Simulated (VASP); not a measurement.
# Ti11B24 (a cell with a defect) in VASP: notebook

Ti11B24 (a cell with a defect) is run at these levels: PBE; tasks: single point.

Program: VASP 6.6.1. These are calculated values, not measurements. Logs are shortened: lines on timing, memory, paths and dates and some standing lists are left out, and cuts for length are marked.

### Step 1. The cell of the first run

The cell holds a defect, 35 atoms: a = 6.064 Å, b = 9.095 Å, c = 6.448 Å, α = 90.00°, β = 90.00°, γ = 120.00°.

### Step 2. Single point, PBE

INCAR

```
SYSTEM = Ti11B24
  ALGO = Normal
  EDIFF = 1E-6
  ENCUT = 420
  GGA = PE
  GGA_COMPAT = .False.
  ISIF = 2
  ISMEAR = 1
  LASPH = .True.
  LCHARG = .True.
  LELF = .True.
  LREAL = Auto
  LVHAR = .True.
  LWAVE = .False.
  NBANDS = 125
  NELM = 120
  PREC = Accurate
  SIGMA = 0.1
```

KPOINTS

```
k-points
0
Gamma
  1 1 1
  0 0 0
```

POSCAR

```
Ti11B24
1.0
    6.0635047500      0.0000000600      0.0000000000
   -4.5476286400      7.8767236800      0.0000000000
    0.0000000000      0.0000000000      6.4483601500
Ti B
11 24
Direct
    0.0167530298      0.0073950797     -0.0004242939
    0.0008066128      0.0022336698      0.4995752292
   -0.0145800193      0.3275773159     -0.0004067701
    0.0014821922      0.3328546368      0.4996032984
    0.0012351105      0.6675156085     -0.0004156095
    0.0011507174      0.6675308432      0.4995994214
    0.5003636805      0.0029585867     -0.0004228982
    0.5130177789      0.0049227281      0.4996000417
    0.5020973068      0.3321655140     -0.0004135935
    0.4892152845      0.3301274840      0.4995938386
    0.5011064811      0.6674884360     -0.0004019627
    0.1641965749      0.2175766295      0.2485039549
    0.3373610969      0.1173313953      0.2500623356
    0.1641878609      0.2175678696      0.7506874442
    0.3373600869      0.1173287292      0.7491327853
    0.1646265274      0.5525940946      0.2508516836
    0.3457469798      0.4598854964      0.2533133947
    0.1646303552      0.5526108528      0.7483297905
    0.3457464308      0.4598907016      0.7458693200
    0.1604151296      0.8805582463      0.2491599356
    0.3364759251      0.7816819822      0.2548717754
    0.1604273529      0.8805699263      0.7500345650
    0.3364717077      0.7816605266      0.7443073725
    0.6648244094      0.2176681613      0.2500854423
    0.8380146172      0.1174389235      0.2485338850
    0.6648471084      0.2176971073      0.7491051814
    0.8379951505      0.1174167061      0.7506567387
    0.6657549044      0.5533725870      0.2548398293
    0.8418146849      0.4544960690      0.2491447380
    0.6657517217      0.5533753801      0.7443315647
    0.8418039203      0.4544841351      0.7500353404
    0.6564904584      0.8751675494      0.2533028494
    0.8375668175      0.7824206104      0.2508298176
    0.6565269776      0.8752166815      0.7459167739
    0.8375606339      0.7824222608      0.7483649932
```

Potentials or basis: VASP PAW PBE potentials, release 64 (Ti_sv, B).

Launch:

```bash
$ cat potpaw_PBE.64/Ti_sv/POTCAR potpaw_PBE.64/B/POTCAR > POTCAR
$ mpirun -np 1 vasp_gam > vasp.out
```

OUTCAR:

```text
SYSTEM = Ti11B24
   EDIFF = 1E-6
   ENCUT = 420
   GGA = PE
   ISIF = 2
   ISMEAR = 1
   LASPH = .True.
   LREAL = Auto
   NELM = 120
   PREC = Accurate

 ion  position               nearest neighbor table
   1  0.017  0.007  1.000-  14 2.31  12 2.31  15 2.33  13 2.33  22 2.38  20 2.38  35 2.40  33 2.40
                            27 2.42  25 2.42  34 2.50  32 2.50
   2  0.001  0.002  0.500-  12 2.34  14 2.34  33 2.36  35 2.36  13 2.39  15 2.39  25 2.39  27 2.39
                            32 2.41  34 2.41  20 2.42  22 2.42
   3  0.985  0.328  1.000-  25 2.31  27 2.31  26 2.33  24 2.33  31 2.38  29 2.38  16 2.40  18 2.40
                            14 2.42  12 2.42  17 2.50  19 2.50
   4  0.001  0.333  0.500-  25 2.35  27 2.35  18 2.36  16 2.36  26 2.39  24 2.39  14 2.39  12 2.39
                            19 2.41  17 2.41  31 2.42  29 2.42
   5  0.001  0.668  1.000-  29 2.32  31 2.32  22 2.33  20 2.33  18 2.39  16 2.39  35 2.40  33 2.40
                            23 2.41  21 2.41  28 2.41  30 2.41
   6  0.001  0.668  0.500-  20 2.33  22 2.33  31 2.33  29 2.33  23 2.36  21 2.36  30 2.36  28 2.37
                            18 2.38  16 2.38  33 2.38  35 2.38
   7  0.500  0.003  1.000-  24 2.34  26 2.34  15 2.39  13 2.39  27 2.39  25 2.39  21 2.40  23 2.40
                            22 2.40  20 2.40  34 2.45  32 2.45
   8  0.513  0.005  0.500-  24 2.32  26 2.32  27 2.35  25 2.35  21 2.36  23 2.36  34 2.39  32 2.39
                            15 2.42  13 2.42  22 2.46  20 2.46
   9  0.502  0.332  1.000-  15 2.34  13 2.34  26 2.39  24 2.39  14 2.39  12 2.39  28 2.40  30 2.40
                            31 2.40  29 2.40  19 2.45  17 2.45
  10  0.489  0.330  0.500-  13 2.32  15 2.32  12 2.35  14 2.35  30 2.36  28 2.36  17 2.39  19 2.39
                            26 2.42  24 2.42  31 2.46  29 2.46
  11  0.501  0.667  1.000-  17 2.31  19 2.31  32 2.31  34 2.31  35 2.40  33 2.40  16 2.40  18 2.40
                            28 2.41  30 2.41  23 2.41  21 2.41
[... 42 lines left out ...]
  33  0.838  0.782  0.251-  32 1.69  20 1.70  28 1.80   2 2.36   6 2.38   5 2.40  11 2.40   1 2.40

  34  0.657  0.875  0.746-  23 1.68  35 1.69  27 1.91  11 2.31   8 2.39   2 2.41   7 2.45   1 2.50

  35  0.838  0.782  0.748-  34 1.69  22 1.70  30 1.80   2 2.36   6 2.38   5 2.40  11 2.40   1 2.40

  LATTYP: Found a simple monoclinic cell.
 ALAT       =     6.0635047500
 B/A-ratio  =     1.0634707840
 C/A-ratio  =     1.3228756557
 COS(beta)  =    -0.1889822365

  Lattice vectors:

 A1 = (   6.0635047500,   0.0000000600,   0.0000000000)
 A2 = (   0.0000000000,   0.0000000000,   6.4483601500)
 A3 = (  -1.5158761100,  -7.8767237400,   0.0000000000)

Analysis of symmetry for initial positions (statically):
=====================================================================
 Subroutine PRICEL returns:
 Original cell was already a primitive cell.

 Routine SETGRP: Setting up the symmetry group for a
 simple monoclinic supercell.

 Subroutine GETGRP returns: Found  1 space group operations
 (whereof  1 operations were pure point group operations)
 out of a pool of  4 trial point group operations.

The static configuration has the point symmetry C_1 .

Analysis of symmetry for dynamics (positions and initial velocities):
=====================================================================
 Subroutine PRICEL returns:
 Original cell was already a primitive cell.

 Routine SETGRP: Setting up the symmetry group for a
 simple monoclinic supercell.

 Subroutine GETGRP returns: Found  1 space group operations
 (whereof  1 operations were pure point group operations)
 out of a pool of  4 trial point group operations.

The dynamic configuration has the point symmetry C_1 .

 Subroutine INISYM returns: Found  1 space group operations
 (whereof  1 operations are pure point group operations),
 and found     1 'primitive' translations

----------------------------------------------------------------------------------------

                                     Primitive cell

  volume of cell :     307.9772

  direct lattice vectors                    reciprocal lattice vectors
     6.063504750  0.000000060  0.000000000     0.164921120  0.095217255  0.000000000
    -4.547628640  7.876723680  0.000000000    -0.000000001  0.126956338  0.000000000
     0.000000000  0.000000000  6.448360150     0.000000000  0.000000000  0.155078187

  length of vectors
     6.063504750  9.095257125  6.448360150     0.190434507  0.126956338  0.155078187

  position of ions in fractional coordinates (direct lattice)
     0.016753030  0.007395080  0.999575706
     0.000806613  0.002233670  0.499575229
     0.985419981  0.327577316  0.999593230
     0.001482192  0.332854637  0.499603298
     0.001235110  0.667515608  0.999584390
     0.001150717  0.667530843  0.499599421
[... 27 lines left out ...]
     0.656526978  0.875216681  0.745916774
     0.837560634  0.782422261  0.748364993

  ion indices of the primitive-cell ions
   primitive index   ion index
                 1           1
                 2           2
                 3           3
                 4           4
                 5           5
                 6           6
[... 27 lines left out ...]
                34          34
                35          35

----------------------------------------------------------------------------------------

 KPOINTS: k-points

Automatic generation of k-mesh.
 Grid dimensions read from file:
 generate k-points for:    1    1    1

 Generating k-lattice:

  Cartesian coordinates                     Fractional coordinates (reciprocal lattice)
     0.164921120  0.095217255  0.000000000     1.000000000  0.000000000  0.000000000
    -0.000000001  0.126956338  0.000000000     0.000000000  1.000000000  0.000000000
     0.000000000  0.000000000  0.155078187     0.000000000  0.000000000  1.000000000

  Length of vectors
     0.190434507  0.126956338  0.155078187

  Shift w.r.t. Gamma in fractional coordinates (k-lattice)
     0.000000000  0.000000000  0.000000000

 Subroutine IBZKPT returns following result:
 ===========================================

 Found      1 irreducible k-points:

 Following reciprocal coordinates:
            Coordinates               Weight
  0.000000  0.000000  0.000000      1.000000
   k-points           NKPTS =      1   k-points in BZ     NKDIM =      1   number of bands    NBANDS=    125
   number of dos      NEDOS =    301   number of ions     NIONS =     35
   total plane-waves  NPLWV = 129024
   dimension x,y,z NGX =    42 NGY =   64 NGZ =   48
   dimension x,y,z NGXF=    84 NGYF=  128 NGZF=   96
   ions per type =              11  24
   NGX,Y,Z   is equivalent  to a cutoff of  11.52, 11.70, 12.37 a.u.
   NGXF,Y,Z  is equivalent  to a cutoff of  23.03, 23.40, 24.75 a.u.
 SYSTEM =  Ti11B24
   PREC   = accura    normal or accurate (medium, high low for compatibility)
   ISTART =      0    job   : 0-new  1-cont  2-samecut
   ICHARG =      2    charge: 1-file 2-atom 10-const
   ISPIN  =      1    spin polarized calculation?
   LNONCOLLINEAR =      F non collinear calculations
   LSORBIT =      F    spin-orbit coupling
   LASPH  =      T    aspherical Exc in radial PAW
   ENCUT  =  420.0 eV  30.87 Ry    5.56 a.u.  10.13 15.20 10.78*2*pi/ulx,y,z
   NELM   =    120;   NELMIN=  2; NELMDL= -5     # of ELM steps
   EDIFF  = 0.1E-05   stopping-criterion for ELM
   LREAL  =      T    real-space projection
   EDIFFG = 0.1E-04   stopping-criterion for IOM
   NSW    =      0    number of steps for IOM
   IBRION =     -1    ionic relax: 0-MD 1-quasi-New 2-CG
   NFREE  =      0    steps in history (QN), initial steepest desc. (CG)
   ISIF   =      2    stress and relaxation
   ISYM   =      2    0-nonsym 1-usesym 2-fastsym
   POTIM  = 0.5000    time-step for ionic-motion
   TEBEG  =    0.0;   TEEND  =   0.0 temperature during run
   PSTRESS=    0.0 pullay stress
   NELECT =     204.0000    total number of electrons
   NUPDOWN=      -1.0000    fix difference up-down
   EMIN   =  10.00;   EMAX   =-10.00  energy-range for DOS
   EFERMI =   0.00;   METHOD = LEGACY
   ISMEAR =     1;   SIGMA  =   0.10  broadening in eV -4-tet -1-fermi 0-gaus
   EFERMI_NEDOS =   21; number of points for ismear=-14 and -15
   IALGO  =     38    algorithm
   IMIX   =      4    mixing-type and parameters
     AMIX     =   0.40;   BMIX     =  1.00
     AMIX_MAG =   1.60;   BMIX_MAG =  1.00
  volume/ion in A,a.u.               =       8.80        59.38
  Fermi-wavevector in a.u.,A,eV,Ry     =   1.427070  2.696772 27.708665  2.036529
  Thomas-Fermi vector in A             =   2.547279
   LORBIT       =      0    0 simple, 1 ext, 2 COOP (PROOUT), +10 PAW based schemes
   GGA     = PE    functional components
   LHFCALC =     F    Hartree Fock is set to
   AEXX    =    0.0000 exact exchange contribution
   IVDW    =     0    specifies the selected vdW correction
   LEPSILON=     F    determine dielectric tensor
   LRPA    =     F    only Hartree local field effects (RPA)
 non-spin polarized calculation
 Methfessel and Paxton  Order N= 1 SIGMA  =   0.10
  energy-cutoff  :      420.00
  volume of cell :      307.98
 maximum number of plane-waves:      3009
 NGX is ok and might be reduce to    42
   NGX = 21   NGY = 31   NGZ = 21

 number of electron     204.0000011 magnetization

 Free energy of the ion-electron system (eV)
  ---------------------------------------------------
  ext. energy  EPLUGINS =         0.00000000
  ---------------------------------------------------
  free energy    TOTEN  =      -275.37804424 eV

  energy without entropy =     -275.38943218  energy(sigma->0) =     -275.38184022

 E-fermi :   8.9248     XC(G=0): -12.4778

 val. band max:        8.8500411407   @ k =   0.0000   0.0000   0.0000
 cond. band min:       9.3339511139   @ k =   0.0000   0.0000   0.0000
 fundamental gap:      0.4839099732
 Fermi energy:         8.9247660800

 k-point     1 :       0.0000    0.0000    0.0000
  band No.  band energies     occupation
      1     -47.8512      2.00000
      2     -47.8340      2.00000
      3     -47.8123      2.00000
      4     -47.7882      2.00000
      5     -47.7685      2.00000
      6     -47.6974      2.00000
[... 106 lines left out ...]
    113      11.0013      0.00000
    114      11.0133      0.00000
 [bands above 114 left out]

------------------------ aborting loop because EDIFF is reached ----------------------------------------

  FORCE on cell =-STRESS in cart. coord.  units (eV):
  Direction    XX          YY          ZZ          XY          YZ          ZX
  --------------------------------------------------------------------------------------
  -------------------------------------------------------------------------------------
  Total        5.3021966     -3.8911618      2.2850548     -0.8411883     -0.0015111     -0.0001258
  in kB       27.5833995    -20.2428309     11.8874467     -4.3760791     -0.0078612     -0.0006547
  external PRESSURE =       6.4093384 kB  Pullay stress =       0.0000000 kB

 VOLUME and BASIS-vectors are now :
 -----------------------------------------------------------------------------
  energy-cutoff  :      420.00
  volume of cell :      307.98
      direct lattice vectors                 reciprocal lattice vectors
     6.063504750  0.000000060  0.000000000     0.164921120  0.095217255  0.000000000
    -4.547628640  7.876723680  0.000000000    -0.000000001  0.126956338  0.000000000
     0.000000000  0.000000000  6.448360150     0.000000000  0.000000000  0.155078187

 POSITION                                       TOTAL-FORCE (eV/Angst)
 -----------------------------------------------------------------------------------
      0.06795      0.05825      6.44562        -0.004526      0.020122      0.001130
     -0.00527      0.01759      3.22144         0.012723      0.021953      0.001489
      4.48540      2.58024      6.44574         0.003128     -0.010345      0.000084
     -1.50471      2.62180      3.22162        -0.013311     -0.024976     -0.001171
     -3.02812      5.25784      6.44568        -0.011864      0.001045      0.000656
     -3.02871      5.25796      3.22160        -0.007856     -0.005483     -0.000313
[... 27 lines left out ...]
      0.00069      6.89384      4.80994        -0.006517      0.010669     -0.007136
      1.52039      6.16292      4.82573         0.005589     -0.022184     -0.007419
 -----------------------------------------------------------------------------------
    total drift:                               -0.001724      0.003341     -0.001132

  FREE ENERGIE OF THE ION-ELECTRON SYSTEM (eV)
  ---------------------------------------------------
  free  energy   TOTEN  =      -275.3780442353 eV

  energy  without entropy=     -275.3894321799  energy(sigma->0) =     -275.38184022
```

It took 2.8 min on 1 thread of Intel Xeon 8481C, shared host; peak memory 0.32 GiB.

What came out:

```yaml
Free_energy: -275.3780 eV
Pressure: 0.6 GPa
Largest_force: 0.034 eV/Å
```

Forces in eV/Å, atoms in the order of the input:
```
Ti  -0.005  0.020  0.001
Ti   0.013  0.022  0.001
Ti   0.003 -0.010  0.000
Ti  -0.013 -0.025 -0.001
Ti  -0.012  0.001  0.001
Ti  -0.008 -0.005  0.000
Ti   0.012  0.008  0.000
Ti  -0.004  0.009 -0.001
Ti  -0.027 -0.020  0.000
Ti   0.002 -0.011  0.001
Ti  -0.007  0.002 -0.001
B   -0.011  0.022  0.001
B    0.011 -0.023 -0.002
B   -0.011  0.022 -0.001
B    0.012 -0.022  0.001
B    0.002  0.026  0.004
B    0.008 -0.016  0.007
B    0.003  0.025 -0.004
B    0.008 -0.017 -0.007
B   -0.005  0.018 -0.004
B    0.010 -0.024  0.000
B   -0.006  0.016  0.004
B    0.010 -0.022  0.001
B   -0.009  0.026  0.000
B    0.012 -0.020  0.002
B   -0.009  0.024  0.000
B    0.012 -0.018 -0.001
B   -0.004  0.026  0.002
B    0.008 -0.019 -0.003
B   -0.004  0.026 -0.002
B    0.008 -0.019  0.003
B   -0.006  0.014  0.007
B    0.005 -0.023  0.007
B   -0.007  0.011 -0.007
B    0.006 -0.022 -0.007
```

Levels at points of the mesh, in eV from the Fermi level:
```csv
k point,band 100,band 101,band 102,band 103,band 104,band 105
"(0.00, 0.00, 0.00)",-0.44,-0.16,-0.07,0.41,0.64,0.65
```

Caveat: the k points lie up to 1.06 Å⁻¹ apart, too coarse for converged energies, forces and pressures.

### Step 3. Single point, PBE

INCAR

```
ALGO     = Normal         # electronic algorithm
EDIFF    = 1E-6           # SCF threshold, eV
ENCUT    = 420            # plane-wave cutoff, eV
GGA      = PE             # functional
GGA_COMPAT= False        
ISIF     = 2              # what is computed and relaxed
ISMEAR   = 1              # smearing method
LASPH    = True           # aspherical terms in the spheres
LCHARG   = False          # write CHGCAR
LREAL    = Auto         
LWAVE    = False          # write WAVECAR
NBANDS   = 125            # bands
NELM     = 120            # most SCF steps
PREC     = Accurate       # precision mode
SIGMA    = 0.1            # smearing width, eV
```

KPOINTS

```
k-points
0
Gamma
  1 1 1
```

POSCAR

```
Ti11B24
1.0
    6.0635047500      0.0000000600      0.0000000000
   -4.5476286400      7.8767236800      0.0000000000
    0.0000000000      0.0000000000      6.4483601500
Ti B
11 24
Direct
    0.0012822343      0.0020423466     -0.0006885471
   -0.4984331752     -0.3326973341      0.4992846127
    0.0002590736      0.3373577782     -0.0006525690
    0.0131416550      0.3394317368      0.4993449381
    0.0021221182      0.6666783314     -0.0007161511
   -0.0107085760      0.6646053884      0.4992815111
    0.5012250622      0.0020304089     -0.0006809483
    0.5012592356      0.0020471671      0.4993143877
    0.5169637071      0.3419920615     -0.0006472964
    0.5008195342      0.3367000136      0.4993438526
    0.4855055439      0.6620444214     -0.0007142901
    0.1565679699      0.2096423663      0.2529700516
    0.3376951972      0.1169232307      0.2505302065
    0.1565322087      0.2095876481      0.7455655218
    0.3376833661      0.1168982203      0.7480370029
    0.1649696520      0.5522166534      0.2497897082
    0.3381377552      0.4519438696      0.2482127181
    0.1649344713      0.5521792013      0.7488530243
    0.3381667505      0.4519796713      0.7504034960
    0.1658464363      0.8878576010      0.2546357464
    0.3419158737      0.7889746082      0.2489082437
    0.1658518282      0.8878694079      0.7440507181
    0.3419254515      0.7889853995      0.7497589911
    0.6605006402      0.2150269616      0.2488593941
    0.8365639245      0.1161434610      0.2545551058
    0.6605041445      0.2150322938      0.7497309219
    0.8365742695      0.1161651706      0.7440279216
    0.6642859118      0.5520656985      0.2482352044
    0.8374959498      0.4518508068      0.2497827296
    0.6643106036      0.5520964219      0.7503996190
    0.8374674412      0.4518231303      0.7488207680
    0.6647550865      0.8871222661      0.2505756444
    0.8458525587      0.7943696140      0.2530192114
    0.6647397715      0.8870945896      0.7481134564
    0.8458244541      0.7943270836      0.7456843117
```

Potentials or basis: VASP PAW PBE potentials, release 64 (Ti_sv, B).

Launch:

```bash
$ cat potpaw_PBE.64/Ti_sv/POTCAR potpaw_PBE.64/B/POTCAR > POTCAR
$ mpirun -np 1 vasp_gam > vasp.out
```

It took 2.1 min on 1 thread of Intel Xeon 8481C, shared host; peak memory 0.32 GiB.

The run converged. Its results:

```yaml
Free_energy: -275.3780 eV
Pressure: 0.6 GPa
Largest_force: 0.032 eV/Å
```

Forces in eV/Å, atoms in the order of the input:
```
Ti  -0.001  0.001  0.000
Ti  -0.016 -0.021  0.001
Ti   0.021  0.023 -0.001
Ti  -0.003  0.006 -0.001
Ti  -0.019 -0.026  0.001
Ti   0.005 -0.009  0.001
Ti   0.000 -0.001 -0.001
Ti   0.002  0.000 -0.001
Ti  -0.005  0.003 -0.002
Ti   0.016  0.023 -0.001
Ti   0.003 -0.002  0.001
B   -0.006  0.018  0.010
B   -0.001 -0.024  0.007
B   -0.006  0.020 -0.009
B   -0.001 -0.024 -0.005
B   -0.010  0.023 -0.002
B    0.008 -0.023  0.003
B   -0.010  0.025  0.001
B    0.009 -0.025 -0.003
B   -0.007  0.026 -0.001
B    0.007 -0.020 -0.005
B   -0.007  0.025  0.000
B    0.007 -0.020  0.004
B   -0.006  0.022 -0.004
B    0.007 -0.025  0.001
B   -0.006  0.021  0.005
B    0.006 -0.027  0.000
B   -0.010  0.024  0.003
B    0.010 -0.024 -0.001
B   -0.009  0.022 -0.003
B    0.010 -0.023  0.002
B    0.000  0.021  0.006
B    0.005 -0.015  0.009
B    0.000  0.022 -0.006
B    0.005 -0.014 -0.010
```

Stress tensor (GPa, compression positive):
```
 2.76 -0.43  0.00
-0.43 -2.03  0.00
 0.00  0.00  1.19
```

Levels at points of the mesh, in eV from the Fermi level:
```csv
k point,band 100,band 101,band 102,band 103,band 104,band 105
"(0.00, 0.00, 0.00)",-0.44,-0.16,-0.07,0.41,0.64,0.65
```

Caveat: the k points lie up to 1.06 Å⁻¹ apart, too coarse for converged energies, forces and pressures.
